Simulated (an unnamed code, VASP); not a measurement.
# One calculation of Mo, two programs

```
CELL_PARAMETERS angstrom
-1.55696 1.55696 1.55696
1.55696 -1.55696 1.55696
1.55696 1.55696 -1.55696
ATOMIC_POSITIONS crystal
Mo 0.00000 0.00000 0.00000
```

Alike in both runs: task relaxation of cell and atoms; functional LDA; k mesh 16 × 16 × 16; occupations fermi-dirac, width 0.15 eV; no spin polarisation.

|  | VASP | unnamed code |
| --- | --- | --- |
| version | VASP 6.6.1 | unnamed code |
| potentials or method | VASP PAW LDA potentials, release 64 (Mo_sv) | scalar-relativistic, plane waves, PAW |
| plane-wave cutoff (eV) | 500 | 420 |
| valence electrons in the cell | 14 | 14 |

VASP gave:

| Item | Value |
| --- | --- |
| gap on the k mesh at the Fermi level, each at its own relaxed structure (eV) | none |
| relaxed volume (Å³/atom) | 15.12 |
| relaxed length of the cell vector where the two differ most in proportion (Å) | 2.698 |

Question: Which values does the unnamed code return?

Answer: gap on the k mesh at the Fermi level, each at its own relaxed structure (eV): none; relaxed volume (Å³/atom): 15.06; relaxed length of the cell vector where the two differ most in proportion (Å): 2.695.

The unnamed code warns that its potentials were made for another functional, while VASP's fit it. LDA's correlation is that of Perdew and Zunger in VASP and of Perdew and Wang (1992) in the unnamed code. A gap of «none» marks a metal or a gap that the smearing closes.

Time and hardware:

|  | VASP | unnamed code |
| --- | --- | --- |
| wall time | not given | 19 s |
| run on | 1 core | 2 threads |
| processor | Intel Xeon 8481C | Intel Xeon at 2.6 GHz (Ice Lake) |
| launch command | `mpirun -np 1 vasp_std > vasp.out` | `dft run input.yaml --threads 2 --pin off --max-ram 6144MiB --backend cpu --events-out ev --progress --plain --runs-dir out` |

Each run was timed once on a host shared with other jobs, which can slow it. The unnamed code's time covers its whole relaxation, of 4 steps. The unnamed code was a development build. These times show the scale of the cost.
